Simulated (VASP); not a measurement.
# MgO in VASP: notebook

The runs below take MgO through single point, with LDA.

All numbers are computed with VASP 6.6.1; they aren't measurements. Logs are shortened: lines on timing, memory, paths and dates and some standing lists are left out, and cuts for length are marked.

## 1. The cell of the first run

The cell holds a slab with vacuum, 2 atoms: a = 3.124 Å, b = 3.124 Å, c = 28.000 Å, α = 90.00°, β = 90.00°, γ = 120.00°.

## 2. Single point, LDA

Input file INCAR:

```
SYSTEM = MgO
  ALGO = Normal
  DIPOL = 0.5 0.5 0.500
  EDIFF = 1E-6
  ENCUT = 520
  GGA = CA
  GGA_COMPAT = .False.
  IDIPOL = 3
  ISIF = 2
  ISMEAR = 0
  LASPH = .True.
  LCHARG = .False.
  LDIPOL = .True.
  LREAL = .False.
  LWAVE = .False.
  NBANDS = 11
  NELM = 120
  NELMDL = -8
  PREC = Accurate
  SIGMA = 0.02
```

Input file KPOINTS:

```
k-points
0
Gamma
  9 9 1
  0 0 0
```

Input file POSCAR:

```
MgO
1.0
    3.1240000000      0.0000000000      0.0000000000
   -1.5620000000      2.7054633614      0.0000000000
    0.0000000000      0.0000000000     28.0000000000
Mg O
1 1
Direct
    0.3333333333      0.6666666667      0.5076607143
    0.6666666667      0.3333333333      0.4923392857
```

Potentials or basis: VASP PAW LDA potentials, release 64 (Mg, O).

The run is started by

```sh
$ cat potpaw_LDA.64/Mg/POTCAR potpaw_LDA.64/O/POTCAR > POTCAR
$ mpirun -np 1 vasp_std > vasp.out
```

OUTCAR:

```text
SYSTEM = MgO
   EDIFF = 1E-6
   ENCUT = 520
   GGA = CA
   ISIF = 2
   ISMEAR = 0
   LASPH = .True.
   LREAL = .False.
   NELM = 120
   NELMDL = -8
   PREC = Accurate

 ion  position               nearest neighbor table
   1  0.333  0.667  0.508-   2 1.85   2 1.85   2 1.85
   2  0.667  0.333  0.492-   1 1.85   1 1.85   1 1.85

  LATTYP: Found a hexagonal cell.
 ALAT       =     3.1240000000
 C/A-ratio  =     8.9628681178

  Lattice vectors:

 A1 = (   3.1240000000,   0.0000000000,   0.0000000000)
 A2 = (  -1.5620000000,   2.7054633614,   0.0000000000)
 A3 = (   0.0000000000,   0.0000000000,  28.0000000000)

Analysis of symmetry for initial positions (statically):
=====================================================================
 Subroutine PRICEL returns:
 Original cell was already a primitive cell.

 Routine SETGRP: Setting up the symmetry group for a
 hexagonal supercell.

 Subroutine GETGRP returns: Found  6 space group operations
 (whereof  6 operations were pure point group operations)
 out of a pool of 24 trial point group operations.

The static configuration has the point symmetry C_3v.

Analysis of symmetry for dynamics (positions and initial velocities):
=====================================================================
 Subroutine PRICEL returns:
 Original cell was already a primitive cell.

 Routine SETGRP: Setting up the symmetry group for a
 hexagonal supercell.

 Subroutine GETGRP returns: Found  6 space group operations
 (whereof  6 operations were pure point group operations)
 out of a pool of 24 trial point group operations.

The dynamic configuration has the point symmetry C_3v.

 Subroutine INISYM returns: Found  6 space group operations
 (whereof  6 operations are pure point group operations),
 and found     1 'primitive' translations

----------------------------------------------------------------------------------------

                                     Primitive cell

  volume of cell :     236.6523

  direct lattice vectors                    reciprocal lattice vectors
     3.124000000  0.000000000  0.000000000     0.320102433  0.184811226  0.000000000
    -1.562000000  2.705463361  0.000000000     0.000000000  0.369622451  0.000000000
     0.000000000  0.000000000 28.000000000     0.000000000  0.000000000  0.035714286

  length of vectors
     3.124000000  3.124000000 28.000000000     0.369622451  0.369622451  0.035714286

  position of ions in fractional coordinates (direct lattice)
     0.333333333  0.666666667  0.507660714
     0.666666667  0.333333333  0.492339286

  ion indices of the primitive-cell ions
   primitive index   ion index
                 1           1
                 2           2

----------------------------------------------------------------------------------------

 KPOINTS: k-points

Automatic generation of k-mesh.
 Grid dimensions read from file:
 generate k-points for:    9    9    1

 Generating k-lattice:

  Cartesian coordinates                     Fractional coordinates (reciprocal lattice)
     0.035566937  0.020534581  0.000000000     0.111111111  0.000000000  0.000000000
     0.000000000  0.041069161  0.000000000     0.000000000  0.111111111  0.000000000
     0.000000000  0.000000000  0.035714286     0.000000000  0.000000000  1.000000000

  Length of vectors
     0.041069161  0.041069161  0.035714286

  Shift w.r.t. Gamma in fractional coordinates (k-lattice)
     0.000000000  0.000000000  0.000000000

 Subroutine IBZKPT returns following result:
 ===========================================

 Found     12 irreducible k-points:

 Following reciprocal coordinates:
            Coordinates               Weight
  0.000000  0.000000  0.000000      1.000000
  0.111111 -0.000000  0.000000      6.000000
  0.222222  0.000000  0.000000      6.000000
  0.333333 -0.000000  0.000000      6.000000
  0.444444  0.000000  0.000000      6.000000
  0.111111  0.111111  0.000000      6.000000
  0.222222  0.111111  0.000000     12.000000
  0.333333  0.111111  0.000000     12.000000
  0.444444  0.111111  0.000000      6.000000
  0.222222  0.222222  0.000000      6.000000
  0.333333  0.222222  0.000000     12.000000
  0.333333  0.333333  0.000000      2.000000
   k-points           NKPTS =     12   k-points in BZ     NKDIM =     12   number of bands    NBANDS=     11
   number of dos      NEDOS =    301   number of ions     NIONS =      2
   total plane-waves  NPLWV = 120960
   dimension x,y,z NGX =    24 NGY =   24 NGZ =  210
   dimension x,y,z NGXF=    48 NGYF=   48 NGZF=  420
   ions per type =               1   1
   NGX,Y,Z   is equivalent  to a cutoff of  12.77, 12.77, 12.47 a.u.
   NGXF,Y,Z  is equivalent  to a cutoff of  25.54, 25.54, 24.94 a.u.
 SYSTEM =  MgO
   PREC   = accura    normal or accurate (medium, high low for compatibility)
   ISTART =      0    job   : 0-new  1-cont  2-samecut
   ICHARG =      2    charge: 1-file 2-atom 10-const
   ISPIN  =      1    spin polarized calculation?
   LNONCOLLINEAR =      F non collinear calculations
   LSORBIT =      F    spin-orbit coupling
   LASPH  =      T    aspherical Exc in radial PAW
   ENCUT  =  520.0 eV  38.22 Ry    6.18 a.u.   5.81  5.81 52.06*2*pi/ulx,y,z
   NELM   =    120;   NELMIN=  2; NELMDL= -8     # of ELM steps
   EDIFF  = 0.1E-05   stopping-criterion for ELM
   LREAL  =      F    real-space projection
   EDIFFG = 0.1E-04   stopping-criterion for IOM
   NSW    =      0    number of steps for IOM
   IBRION =     -1    ionic relax: 0-MD 1-quasi-New 2-CG
   NFREE  =      0    steps in history (QN), initial steepest desc. (CG)
   ISIF   =      2    stress and relaxation
   ISYM   =      2    0-nonsym 1-usesym 2-fastsym
   POTIM  = 0.5000    time-step for ionic-motion
   TEBEG  =    0.0;   TEEND  =   0.0 temperature during run
   PSTRESS=    0.0 pullay stress
   NELECT =       8.0000    total number of electrons
   NUPDOWN=      -1.0000    fix difference up-down
   EMIN   =  10.00;   EMAX   =-10.00  energy-range for DOS
   EFERMI =   0.00;   METHOD = LEGACY
   ISMEAR =     0;   SIGMA  =   0.02  broadening in eV -4-tet -1-fermi 0-gaus
   EFERMI_NEDOS =   21; number of points for ismear=-14 and -15
   IALGO  =     38    algorithm
   IMIX   =      4    mixing-type and parameters
     AMIX     =   0.40;   BMIX     =  1.00
     AMIX_MAG =   1.60;   BMIX_MAG =  1.00
  volume/ion in A,a.u.               =     118.33       798.50
  Fermi-wavevector in a.u.,A,eV,Ry     =   0.529340  1.000307  3.812362  0.280201
  Thomas-Fermi vector in A             =   1.551391
   LORBIT       =      0    0 simple, 1 ext, 2 COOP (PROOUT), +10 PAW based schemes
   GGA     = CA    functional components
   LHFCALC =     F    Hartree Fock is set to
   AEXX    =    0.0000 exact exchange contribution
   IVDW    =     0    specifies the selected vdW correction
   LEPSILON=     F    determine dielectric tensor
   LRPA    =     F    only Hartree local field effects (RPA)
 non-spin polarized calculation
 Gauss-broadening in eV      SIGMA  =   0.02
  energy-cutoff  :      520.00
  volume of cell :      236.65
 maximum number of plane-waves:      6414
 NGX is ok and might be reduce to    24
   NGX = 11   NGY = 11   NGZ =105

 number of electron       7.9999994 magnetization

 dipolmoment           0.000000      0.000000     -0.190168 electrons x Angstroem

 Free energy of the ion-electron system (eV)
  ---------------------------------------------------
  ext. energy  EPLUGINS =         0.00000000
  ---------------------------------------------------
  free energy    TOTEN  =       -11.52694234 eV

  energy without entropy =      -11.52694234  energy(sigma->0) =      -11.52694234

 E-fermi :  -5.3353     XC(G=0):  -1.5056

 val. band max:       -5.4999888936   @ k =   0.0000   0.0000   0.0000
 cond. band min:      -3.3183292947   @ k =   0.0000   0.0000   0.0000
 fundamental gap:      2.1816595989
 Fermi energy:        -5.3352695709

 k-point     1 :       0.0000    0.0000    0.0000
  band No.  band energies     occupation
      1     -20.6791      2.00000
      2      -6.9820      2.00000
      3      -5.5000      2.00000
      4      -5.5000      2.00000
      5      -3.3183      0.00000
      6      -1.2744      0.00000
      7      -0.7387      0.00000
      8       0.2247      0.00000
      9       1.3421      0.00000
     10       2.1674      0.00000
     11       2.7708      0.00000

 k-point     2 :       0.1111   -0.0000    0.0000
  band No.  band energies     occupation
      1     -20.6154      2.00000
      2      -6.8712      2.00000
      3      -5.8609      2.00000
      4      -5.5347      2.00000
      5      -3.0525      0.00000
      6      -1.0142      0.00000
      7      -0.4720      0.00000
      8       0.5035      0.00000
      9       1.6305      0.00000
     10       2.3830      0.00000
     11       3.0329      0.00000

 k-point     3 :       0.2222    0.0000    0.0000
  band No.  band energies     occupation
      1     -20.4497      2.00000
      2      -6.8046      2.00000
      3      -6.3552      2.00000
      4      -5.6206      2.00000
      5      -2.3935      0.00000
      6      -0.2514      0.00000
      7       0.2974      0.00000
      8       1.2930      0.00000
      9       2.4402      0.00000
     10       2.9979      0.00000
     11       3.8039      0.00000
[... 99 lines left out ...]
 k-point    11 :       0.3333    0.2222    0.0000
  band No.  band energies     occupation
      1     -20.0651      2.00000
      2      -7.4871      2.00000
      3      -6.4654      2.00000
      4      -5.6339      2.00000
      5       0.4883      0.00000
      6       2.3893      0.00000
      7       3.4723      0.00000
      8       3.9592      0.00000
      9       4.5592      0.00000
     10       5.1337      0.00000
     11       5.6238      0.00000

 k-point    12 :       0.3333    0.3333    0.0000
  band No.  band energies     occupation
      1     -20.0305      2.00000
      2      -7.1926      2.00000
      3      -6.9331      2.00000
      4      -5.5606      2.00000
      5       1.7230      0.00000
      6       1.8124      0.00000
      7       3.3942      0.00000
      8       5.3556      0.00000
      9       5.4920      0.00000
     10       5.6059      0.00000
     11       5.8922      0.00000

------------------------ aborting loop because EDIFF is reached ----------------------------------------

 vacuum level on the upper side and lower side of the slab       (xc-potential included)        -2.012         1.986

  FORCE on cell =-STRESS in cart. coord.  units (eV):
  Direction    XX          YY          ZZ          XY          YZ          ZX
  --------------------------------------------------------------------------------------
  -------------------------------------------------------------------------------------
  Total        2.0083415      2.0083415     -0.8213575      0.0000000      0.0000000      0.0000000
  in kB       13.5968227     13.5968227     -5.5607336      0.0000000      0.0000000      0.0000000
  external PRESSURE =       7.2109706 kB  Pullay stress =       0.0000000 kB

 VOLUME and BASIS-vectors are now :
 -----------------------------------------------------------------------------
  energy-cutoff  :      520.00
  volume of cell :      236.65
      direct lattice vectors                 reciprocal lattice vectors
     3.124000000  0.000000000  0.000000000     0.320102433  0.184811226  0.000000000
    -1.562000000  2.705463361  0.000000000     0.000000000  0.369622451  0.000000000
     0.000000000  0.000000000 28.000000000     0.000000000  0.000000000  0.035714286

 POSITION                                       TOTAL-FORCE (eV/Angst)
 -----------------------------------------------------------------------------------
     -0.00000      1.80364     14.21450        -0.000000      0.000000     -1.898019
      1.56200      0.90182     13.78550         0.000000     -0.000000      1.898019
 -----------------------------------------------------------------------------------
    total drift:                               -0.000000      0.000000     -0.001104

  FREE ENERGIE OF THE ION-ELECTRON SYSTEM (eV)
  ---------------------------------------------------
  free  energy   TOTEN  =       -11.5269423442 eV

  energy  without entropy=      -11.5269423442  energy(sigma->0) =      -11.52694234

 vacuum level on the upper side and lower side of the slab        -1.437         2.666
```

Run time: 40 s. Hardware: 1 thread of Intel Xeon 8481C, shared host; peak memory 0.27 GiB.

Results:

- Free energy: -11.5269 eV
- Largest force: 1.898 eV/Å
- Band gap on the k mesh: 2.18 eV

Forces in eV/Å, atoms in the order of the input:
```
Mg   0.000  0.000 -1.898
O    0.000  0.000  1.898
```

## 3. Single point, LDA

This run uses another cell than the first one.

Input file INCAR:

```
SYSTEM = MgO
  PREC = Accurate
  ENCUT = 520
  EDIFF = 1E-6
  ISMEAR = 0
  SIGMA = 0.02
  LREAL = .False.
  LASPH = .True.
  NELM = 120
  ALGO = Normal
  ISIF = 2
  LWAVE = .False.
  LCHARG = .True.
  LDIPOL = .True.
  IDIPOL = 3
  DIPOL = 0.5 0.5 0.500
  GGA = CA
  LELF = .True.
  LVHAR = .True.
  LVACPOTAV = .True.
  NBANDS = 11
  GGA_COMPAT = .False.
  NELMDL = -8
```

Input file KPOINTS:

```
Automatic mesh
0
Gamma
  9 9 1
  0 0 0
```

Input file POSCAR:

```
MgO
1.0
    3.2490000000      0.0000000000      0.0000000000
   -1.6245000000      2.8137165369      0.0000000000
    0.0000000000      0.0000000000     28.0000000000
Mg O
1 1
Direct
    0.3333333333      0.6666666667      0.5076607143
    0.6666666667      0.3333333333      0.4923392857
```

Potentials or basis: VASP PAW LDA potentials, release 64 (Mg, O).

The run is started by

```sh
$ cat potpaw_LDA.64/Mg/POTCAR potpaw_LDA.64/O/POTCAR > POTCAR
$ mpirun -np 1 vasp_std > vasp.out
```

OUTCAR:

```text
SYSTEM = MgO
   PREC = Accurate
   ENCUT = 520
   EDIFF = 1E-6
   ISMEAR = 0
   LREAL = .False.
   LASPH = .True.
   NELM = 120
   ISIF = 2
   GGA = CA
   NELMDL = -8

 ion  position               nearest neighbor table
   1  0.333  0.667  0.508-   2 1.92   2 1.92   2 1.92
   2  0.667  0.333  0.492-   1 1.92   1 1.92   1 1.92

  LATTYP: Found a hexagonal cell.
 ALAT       =     3.2490000000
 C/A-ratio  =     8.6180363189

  Lattice vectors:
[... 344 lines left out ...]

  FORCE on cell =-STRESS in cart. coord.  units (eV):
  Direction    XX          YY          ZZ          XY          YZ          ZX
  --------------------------------------------------------------------------------------
  -------------------------------------------------------------------------------------
  Total       -0.8772725     -0.8772725     -0.9621661      0.0000000     -0.0000000      0.0000000
  in kB       -5.4910702     -5.4910702     -6.0224411      0.0000000     -0.0000000      0.0000000
  external PRESSURE =      -5.6681939 kB  Pullay stress =       0.0000000 kB

 VOLUME and BASIS-vectors are now :
 -----------------------------------------------------------------------------
  energy-cutoff  :      520.00
  volume of cell :      255.97
      direct lattice vectors                 reciprocal lattice vectors
     3.249000000  0.000000000  0.000000000     0.307787011  0.177700914  0.000000000
    -1.624500000  2.813716537  0.000000000     0.000000000  0.355401828  0.000000000
     0.000000000  0.000000000 28.000000000     0.000000000  0.000000000  0.035714286

 POSITION                                       TOTAL-FORCE (eV/Angst)
 -----------------------------------------------------------------------------------
     -0.00000      1.87581     14.21450        -0.000000      0.000000     -2.226955
      1.62450      0.93791     13.78550         0.000000     -0.000000      2.226955
 -----------------------------------------------------------------------------------
    total drift:                               -0.000000      0.000000     -0.000160

  FREE ENERGIE OF THE ION-ELECTRON SYSTEM (eV)
  ---------------------------------------------------
  free  energy   TOTEN  =       -11.5698197834 eV

  energy  without entropy=      -11.5698197834  energy(sigma->0) =      -11.56981978

 vacuum level on the upper side and lower side of the slab        -1.269         2.540
```

OSZICAR:

```text
N       E                     dE             d eps       ncg     rms          rms(c)
DAV:   1     0.617753634743E+02    0.61775E+02   -0.25190E+03   288   0.457E+02
DAV:   2    -0.411917751654E+01   -0.65895E+02   -0.59043E+02   401   0.103E+02
DAV:   3    -0.148908034043E+02   -0.10772E+02   -0.10759E+02   324   0.552E+01
[... 18 lines left out ...]
DAV:  22    -0.115698082496E+02   -0.26594E-04   -0.24143E-06   310   0.445E-03    0.690E-04
DAV:  23    -0.115698141219E+02   -0.58723E-05   -0.13009E-07   325   0.122E-03    0.743E-04
DAV:  24    -0.115698179342E+02   -0.38123E-05   -0.50948E-07   308   0.174E-03    0.360E-04
DAV:  25    -0.115698194061E+02   -0.14719E-05   -0.38841E-08   319   0.570E-04    0.120E-04
DAV:  26    -0.115698197834E+02   -0.37729E-06   -0.99612E-09   302   0.447E-04
   1 F= -.11569820E+02 E0= -.11569820E+02  d E =-.998157E-14
```

stdout:

```text
POSCAR found type information on POSCAR MgO
 POSCAR found :  2 types and       2 ions
 scaLAPACK will be used
 LDA part: xc-table for (Slater(with rela. corr.)+CA(PZ))
 , standard interpolation
 POSCAR, INCAR and KPOINTS ok, starting setup
 FFT: planning ... GRIDC
 FFT: planning ... GRID_SOFT
 FFT: planning ... GRID
 WAVECAR not read
 entering main loop
 -----------------------------------------------------------------------------
|                                                                             |
|           W    W    AA    RRRRR   N    N  II  N    N   GGGG   !!!           |
|           W    W   A  A   R    R  NN   N  II  NN   N  G    G  !!!           |
|           W    W  A    A  R    R  N N  N  II  N N  N  G       !!!           |
|           W WW W  AAAAAA  RRRRR   N  N N  II  N  N N  G  GGG   !            |
|           WW  WW  A    A  R   R   N   NN  II  N   NN  G    G                |
|           W    W  A    A  R    R  N    N  II  N    N   GGGG   !!!           |
|                                                                             |
|     Did not find any points to average over, which means that no vacuum     |
|     field-free region was found. Please increase the size of  your cell     |
|     in the dimension of the dipole correction to obtain accurate            |
|     workfunction values.                                                    |
|                                                                             |
 -----------------------------------------------------------------------------
```

Run time: 55 s. Hardware: 1 thread of Intel Xeon 8481C, shared host; peak memory 0.27 GiB.

Results:

| Quantity | Value |
| --- | --- |
| Free energy | -11.5698 eV |
| Largest force | 2.227 eV/Å |
| Band gap on the k mesh | 2.23 eV (least direct gap 2.28 eV) |

Forces on the atoms (eV/Å):
```
Mg   0.000  0.000 -2.227
O    0.000  0.000  2.227
```

[end of part 1 of 2]
